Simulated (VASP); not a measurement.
# W (R-3m) in VASP: relaxation of cell and atoms with r2SCAN

Aim: the relaxation of cell and atoms of W with r2SCAN.

Program: VASP 6.6.1. These are calculated values, not measurements. Logs are shortened: lines on timing, memory, paths and dates and some standing lists are left out, and cuts for length are marked.

## Step 1: The cell of the first run

Symmetry: R-3m, No. 166, trigonal system. The conventional cell has a = 2.994 Å, b = 2.994 Å, c = 6.296 Å, α = 90.00°, β = 90.00°, γ = 120.00°. Within 3.6 Å of W (site symmetry -3m) lie 12 W at 2.72 to 2.99 Å.

## Step 2: Relaxation of cell and atoms, r2SCAN

Input file POSCAR:

```
W
1.0
    1.4969457187      0.8642620136      2.0987107699
   -1.4969457187      0.8642620136      2.0987107699
    0.0000000000     -1.7285240273      2.0987107699
W
1
Direct
    0.5000000000      0.5000000000      0.5000000000
```

Input file INCAR.step1:

```
ALGO = Normal ; EDIFF = 1E-5
EDIFFG = -0.005 ; ENCUT = 550
GGA = PE ; GGA_COMPAT = F
IBRION = 2 ; ISIF = 3
ISMEAR = 0 ; KPAR = 4
LASPH = T ; LCHARG = F
LREAL = F ; LWAVE = T
NELM = 120 ; NELMIN = 4
NSW = 100 ; PREC = Accurate
SIGMA = 0.1
```

Input file INCAR.step2:

```
ALGO = Normal ; EDIFF = 1E-7
EDIFFG = -0.01 ; ENCUT = 550
GGA_COMPAT = F ; IBRION = 2
ISIF = 3 ; ISMEAR = 0
ISTART = 1 ; KPAR = 4
LASPH = T ; LCHARG = F
LMIXTAU = T ; LREAL = F
LWAVE = F ; METAGGA = R2SCAN
NELM = 120 ; NELMIN = 4
NSW = 100 ; PREC = Accurate
SIGMA = 0.1
```

Input file KPOINTS:

```
k-points
0
Gamma
  24 24 24
```

Potentials or basis: VASP PAW PBE potentials, release 64 (W_sv).

Command:

```console
> cat potpaw_PBE.64/W_sv/POTCAR > POTCAR
> cp INCAR.step1 INCAR
> mpirun -np 4 vasp_std > vasp.out
> cp INCAR.step2 INCAR
> mpirun -np 4 vasp_std > vasp.out
```

OUTCAR:

```text
EDIFF = 1E-7
   EDIFFG = -0.01
   ENCUT = 550
   IBRION = 2
   ISIF = 3
   ISMEAR = 0
   ISTART = 1
   LASPH = T
   LREAL = F
   METAGGA = R2SCAN
   NELM = 120
   NELMIN = 4
   NSW = 100
   PREC = Accurate

 ion  position               nearest neighbor table
   1  0.500  0.500  0.500-

  LATTYP: Found a trigonal (rhomboedric) cell.
 ALAT       =     2.7188935633
 COS(alpha) =     0.3937417137

  Lattice vectors:

 A1 = (   1.4969457187,   0.8642620136,   2.0987107699)
 A2 = (  -1.4969457187,   0.8642620136,   2.0987107699)
 A3 = (   0.0000000000,  -1.7285240273,   2.0987107699)

Analysis of symmetry for initial positions (statically):
=====================================================================
 Subroutine PRICEL returns:
 Original cell was already a primitive cell.

 Routine SETGRP: Setting up the symmetry group for a
 trigonal (rhombohedral) supercell.

 Subroutine GETGRP returns: Found 12 space group operations
 (whereof 12 operations were pure point group operations)
 out of a pool of 12 trial point group operations.

The static configuration has the point symmetry D_3d.

Analysis of symmetry for dynamics (positions and initial velocities):
=====================================================================
 Subroutine PRICEL returns:
 Original cell was already a primitive cell.

 Routine SETGRP: Setting up the symmetry group for a
 trigonal (rhombohedral) supercell.

 Subroutine GETGRP returns: Found 12 space group operations
 (whereof 12 operations were pure point group operations)
 out of a pool of 12 trial point group operations.

The dynamic configuration has the point symmetry D_3d.

 Subroutine INISYM returns: Found 12 space group operations
 (whereof 12 operations are pure point group operations),
 and found     1 'primitive' translations

----------------------------------------------------------------------------------------

                                     Primitive cell

  volume of cell :      16.2913

  direct lattice vectors                    reciprocal lattice vectors
     1.496945719  0.864262014  2.098710770     0.334013447  0.192842754  0.158827666
    -1.496945719  0.864262014  2.098710770    -0.334013447  0.192842754  0.158827666
     0.000000000 -1.728524027  2.098710770     0.000000000 -0.385685507  0.158827666

  length of vectors
     2.718893563  2.718893563  2.718893563     0.417108545  0.417108545  0.417108545

  position of ions in fractional coordinates (direct lattice)
     0.500000000  0.500000000  0.500000000

  ion indices of the primitive-cell ions
   primitive index   ion index
                 1           1

----------------------------------------------------------------------------------------

 KPOINTS: k-points

Automatic generation of k-mesh.
 Grid dimensions read from file:
 generate k-points for:   24   24   24

 Generating k-lattice:

  Cartesian coordinates                     Fractional coordinates (reciprocal lattice)
     0.013917227  0.008035115  0.006617819     0.041666667  0.000000000  0.000000000
    -0.013917227  0.008035115  0.006617819     0.000000000  0.041666667  0.000000000
     0.000000000 -0.016070229  0.006617819     0.000000000  0.000000000  0.041666667

  Length of vectors
     0.017379523  0.017379523  0.017379523

  Shift w.r.t. Gamma in fractional coordinates (k-lattice)
     0.000000000  0.000000000  0.000000000

 Subroutine IBZKPT returns following result:
 ===========================================

 Found   1313 irreducible k-points:

 Following reciprocal coordinates:
            Coordinates               Weight
  0.000000  0.000000  0.000000      1.000000
  0.041667 -0.000000 -0.000000      6.000000
  0.083333  0.000000  0.000000      6.000000
  0.125000 -0.000000  0.000000      6.000000
  0.166667 -0.000000  0.000000      6.000000
  0.208333 -0.000000  0.000000      6.000000
[... 16 lines left out ...]
  0.416667  0.041667 -0.000000     12.000000
  0.458333  0.041667  0.000000     12.000000
 [... further k-points ...]
   k-points           NKPTS =   1313   k-points in BZ     NKDIM =   1313   number of bands    NBANDS=     11
   number of dos      NEDOS =    301   number of ions     NIONS =      1
   total plane-waves  NPLWV =  13824
   dimension x,y,z NGX =    24 NGY =   24 NGZ =   24
   dimension x,y,z NGXF=    48 NGYF=   48 NGZF=   48
   ions per type =               1
   NGX,Y,Z   is equivalent  to a cutoff of  14.67, 14.67, 14.67 a.u.
   NGXF,Y,Z  is equivalent  to a cutoff of  29.35, 29.35, 29.35 a.u.
 SYSTEM =  unknown system
   PREC   = accura    normal or accurate (medium, high low for compatibility)
   ISTART =      1    job   : 0-new  1-cont  2-samecut
   ICHARG =      0    charge: 1-file 2-atom 10-const
   ISPIN  =      1    spin polarized calculation?
   LNONCOLLINEAR =      F non collinear calculations
   LSORBIT =      F    spin-orbit coupling
   LASPH  =      T    aspherical Exc in radial PAW
   ENCUT  =  550.0 eV  40.42 Ry    6.36 a.u.   5.20  5.20  5.20*2*pi/ulx,y,z
   NELM   =    120;   NELMIN=  4; NELMDL=  0     # of ELM steps
   EDIFF  = 0.1E-06   stopping-criterion for ELM
   LREAL  =      F    real-space projection
   EDIFFG = -.1E-01   stopping-criterion for IOM
   NSW    =    100    number of steps for IOM
   IBRION =      2    ionic relax: 0-MD 1-quasi-New 2-CG
   NFREE  =      1    steps in history (QN), initial steepest desc. (CG)
   ISIF   =      3    stress and relaxation
   ISYM   =      2    0-nonsym 1-usesym 2-fastsym
   POTIM  = 0.5000    time-step for ionic-motion
   TEBEG  =    0.0;   TEEND  =   0.0 temperature during run
   PSTRESS=    0.0 pullay stress
   NELECT =      14.0000    total number of electrons
   NUPDOWN=      -1.0000    fix difference up-down
   EMIN   =  10.00;   EMAX   =-10.00  energy-range for DOS
   EFERMI =   0.00;   METHOD = LEGACY
   ISMEAR =     0;   SIGMA  =   0.10  broadening in eV -4-tet -1-fermi 0-gaus
   EFERMI_NEDOS =   21; number of points for ismear=-14 and -15
   IALGO  =     38    algorithm
   IMIX   =      4    mixing-type and parameters
     AMIX     =   0.40;   BMIX     =  1.00
     AMIX_MAG =   1.60;   BMIX_MAG =  1.00
  volume/ion in A,a.u.               =      16.29       109.94
  Fermi-wavevector in a.u.,A,eV,Ry     =   1.556440  2.941245 32.960191  2.422506
  Thomas-Fermi vector in A             =   2.660236
   LORBIT       =      0    0 simple, 1 ext, 2 COOP (PROOUT), +10 PAW based schemes
   METAGGA = R2SCAN    functional components
   LHFCALC =     F    Hartree Fock is set to
   AEXX    =    0.0000 exact exchange contribution
   IVDW    =     0    specifies the selected vdW correction
   LEPSILON=     F    determine dielectric tensor
   LRPA    =     F    only Hartree local field effects (RPA)
 conjugate gradient relaxation of ions
 non-spin polarized calculation
 Gauss-broadening in eV      SIGMA  =   0.10
  energy-cutoff  :      550.00
  volume of cell :       16.29
 maximum number of plane-waves:       490
 NGX is ok and might be reduce to    24

--------------------------------------- Ionic step        1  -------------------------------------------

 number of electron      13.9999999 magnetization

 Free energy of the ion-electron system (eV)
  ---------------------------------------------------
  ext. energy  EPLUGINS =         0.00000000
  ---------------------------------------------------
  free energy    TOTEN  =       -50.89364184 eV

  energy without entropy =      -50.89080272  energy(sigma->0) =      -50.89222228

------------------------ aborting loop because EDIFF is reached ----------------------------------------

  FORCE on cell =-STRESS in cart. coord.  units (eV):
  Direction    XX          YY          ZZ          XY          YZ          ZX
  --------------------------------------------------------------------------------------
  -------------------------------------------------------------------------------------
  Total        0.1206587      0.1206587      0.4624227     -0.0000000     -0.0000000     -0.0000000
  in kB       11.8662583     11.8662583     45.4772764     -0.0000000     -0.0000000     -0.0000000
  external PRESSURE =      23.0699310 kB  Pullay stress =       0.0000000 kB
[... 125 lines left out ...]
  energy  without entropy=      -50.8929891319  energy(sigma->0) =      -50.89429154

--------------------------------------- Ionic step        5  -------------------------------------------

 number of electron      13.9999999 magnetization

 Free energy of the ion-electron system (eV)
  ---------------------------------------------------
  ext. energy  EPLUGINS =         0.00000000
  ---------------------------------------------------
  free energy    TOTEN  =       -50.89567292 eV

  energy without entropy =      -50.89301320  energy(sigma->0) =      -50.89434306

 E-fermi :  10.5501     XC(G=0): -14.7079

 val. band max:       10.5424621628   @ k =   0.5000   0.5000   0.3333
 cond. band min:      10.5520760177   @ k =   0.4583   0.4583   0.3333
 fundamental gap:      0.0096138549
 Fermi energy:        10.5500743345

 k-point     1 :       0.0000    0.0000    0.0000
  band No.  band energies     occupation
      1     -65.2754      2.00000
      2     -28.2785      2.00000
      3     -28.2785      2.00000
      4     -27.9778      2.00000
      5       0.8946      2.00000
      6       8.5811      2.00000
      7       8.5811      2.00000
      8      11.7541      0.00000
      9      13.5044      0.00000
     10      13.5044      0.00000
     11      23.7209      0.00000
[... 309 lines left out ...]
 k-point    24 :       0.4583    0.0417    0.0000
  band No.  band energies     occupation
      1     -65.1649      2.00000
      2     -29.4231      2.00000
      3     -28.3341      2.00000
      4     -28.1820      2.00000
      5       4.4322      2.00000
      6       8.4079      2.00000
      7       9.9575      2.00000
      8      11.4396      0.00000
      9      14.3996      0.00000
     10      15.7708      0.00000
     11      21.2660      0.00000

 [... further k-points ...]
[... 5 lines left out ...]
  --------------------------------------------------------------------------------------
  -------------------------------------------------------------------------------------
  Total       -0.0042226     -0.0042226     -0.0068378      0.0000000      0.0000000      0.0000000
  in kB       -0.4124696     -0.4124696     -0.6679299      0.0000000      0.0000000      0.0000000
  external PRESSURE =      -0.4976230 kB  Pullay stress =       0.0000000 kB
[... 16 lines left out ...]
  FREE ENERGIE OF THE ION-ELECTRON SYSTEM (eV)
  ---------------------------------------------------
  free  energy   TOTEN  =       -50.8956729227 eV

  energy  without entropy=      -50.8930132007  energy(sigma->0) =      -50.89434306

 reached required accuracy - stopping structural energy minimisation
```

Run time: 24 min. Hardware: 4 MPI ranks of Oxide Virtual Turin-like, shared host; peak memory 0.35 GiB.

Results:

```
Free energy                           : -50.8957 eV
Relaxed volume                        : 16.40 Å³/atom
Relaxed cell                          : a = 2.733 Å, b = 2.733 Å, c = 2.733 Å, α = 66.31°, β = 66.31°, γ = 66.31°
Space group after relaxing (to 0.1 Å) : R-3m (No. 166)
Energy gained by relaxing             : 2.0 meV/atom
Ionic steps                           : 5
Pressure after relaxing               : 0.0 GPa
Band gap on the k mesh                : zero (bands 7 and 8 overlap by 3.71 eV)
```

The path:
```
step  energy change (eV)  largest force (eV/Å)  pressure (GPa)  volume (Å³)
   1              0.0000                0.0000            2.31        16.29
   2              0.0097                0.0000           -7.85        16.85
   3             -0.0016                0.0000           -0.59        16.44
   4             -0.0020                0.0000            0.18        16.39
   5             -0.0020                0.0000           -0.05        16.40
```

Final structure:
```yaml
crystal:
  lattice:
    - [1.49479, 0.86302, 2.11907]
    - [-1.49479, 0.86302, 2.11907]
    - [0.00000, -1.72603, 2.11907]
  atoms:
    - { symbol: W, position: [0.50000, 0.50000, 0.50000] }
```

Caveat: the PAW data sets were made with another functional, which shifts forces and pressure a little; spin-orbit coupling is left out, which moves the levels of the heavy elements.
